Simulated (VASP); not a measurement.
Input of a VASP 6.6.1 run:

INCAR

```
  PREC = Accurate
  ENCUT = 600
  EDIFF = 1E-7
  ISMEAR = 0
  SIGMA = 0.1
  LREAL = F
  LASPH = T
  NELM = 60
  ALGO = Fast
  ISIF = 3
  LWAVE = F
  LCHARG = F
  GGA = PE
  IBRION = 2
  NSW = 100
  EDIFFG = -0.01
```

KPOINTS

```
regular mesh
0
Gamma
  12 12 12
```

POSCAR

```
Al3H
1.0
    3.8763050600      0.0000000000      0.0000000000
    0.0000000000      3.8763050600      0.0000000000
    0.0000000000      0.0000000000      3.8763050600
Al H
3 1
Direct
    0.0000000000      0.5000000000      0.5000000000
    0.5000000000      0.0000000000      0.5000000000
    0.5000000000      0.5000000000      0.0000000000
    0.0000000000      0.0000000000      0.0000000000
```

Potentials or basis: VASP PAW PBE potentials, release 64 (Al, H).

Launch:

```sh
$ cat potpaw_PBE.64/Al/POTCAR potpaw_PBE.64/H/POTCAR > POTCAR
$ mpirun -np 1 vasp_std > vasp.out
```

Problem. What does it give for the band gap on the k mesh?

Solution. Zero (bands 5 and 6 overlap by 4.34 eV).

Problem. Estimate the space group after relaxing (to 0.1 Å).

Solution. Pm-3m (No. 221).

Problem. Predict the relaxed volume.

Solution. 14.81 Å³/atom.

Final structure:
```cif
data_structure
_symmetry_space_group_name_H-M 'P 1'
_symmetry_Int_Tables_number 1
_cell_length_a 3.8984
_cell_length_b 3.8984
_cell_length_c 3.8984
_cell_angle_alpha 90.000
_cell_angle_beta 90.000
_cell_angle_gamma 90.000
_cell_volume 59.25
loop_
_atom_site_label
_atom_site_type_symbol
_atom_site_fract_x
_atom_site_fract_y
_atom_site_fract_z
_atom_site_occupancy
Al1 Al 0.00000 0.50000 0.50000 1
Al2 Al 0.50000 0.00000 0.50000 1
Al3 Al 0.50000 0.50000 0.00000 1
H1 H 0.00000 0.00000 0.00000 1
```

The PBE cell relaxation behind this (4 atoms in its input) needed 81 s of wall time on one MPI rank of virtual AMD Turin. The host was shared, so the time is rough.
